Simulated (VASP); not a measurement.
**InAs: single point with PBE**

InAs:

```xyz
2
Lattice="0.0000 3.0933 3.0933 3.0933 0.0000 3.0933 3.0933 3.0933 0.0000" Properties=species:S:1:pos:R:3 pbc="T T T"
In    0.0000    0.0000    0.0000
As    1.5466    1.5466    1.5466
```

```
Program                : VASP 6.6.1
Task                   : single point
Functional             : PBE
Potentials or basis    : VASP PAW PBE potentials, release 64 (In_d, As)
Cutoff                 : 500 eV
k mesh                 : 12 × 12 × 12
Occupations            : gaussian, width 0.1 eV
Spin                   : no spin polarisation
Dipole correction      : no
Further INCAR settings : ALGO = Normal; EDIFF = 1e-06; NBANDS = 16
```

The pressure is 0.0 GPa. The band gap on the k mesh is zero (filled and empty bands touch).

Levels at points of the mesh, in eV from the Fermi level:
| k point | band 5 | band 6 | band 7 | band 8 | band 9 | band 10 | band 11 | band 12 | band 13 | band 14 |
| --- | --- | --- | --- | --- | --- | --- | --- | --- | --- | --- |
| (0.00, 0.00, 0.00) | -14.23 | -11.51 | -0.61 | -0.07 | -0.07 | -0.07 | 3.81 | 3.81 | 3.81 | 7.21 |
| (0.50, 0.00, 0.00) | -14.23 | -10.24 | -5.50 | -0.96 | -0.96 | 0.75 | 4.57 | 4.57 | 6.69 | 8.63 |
| (0.50, 0.50, 0.00) | -14.21 | -9.77 | -5.62 | -2.17 | -2.17 | 1.59 | 1.98 | 8.69 | 8.73 | 8.73 |

Wall time 51 s on 1 thread of Intel Xeon 8481C, on a shared host, peak memory 0.22 GiB.

Caveat: semilocal functionals underestimate gaps, and a narrow one can read as zero; spin-orbit coupling is left out, which moves the levels of the heavy elements.
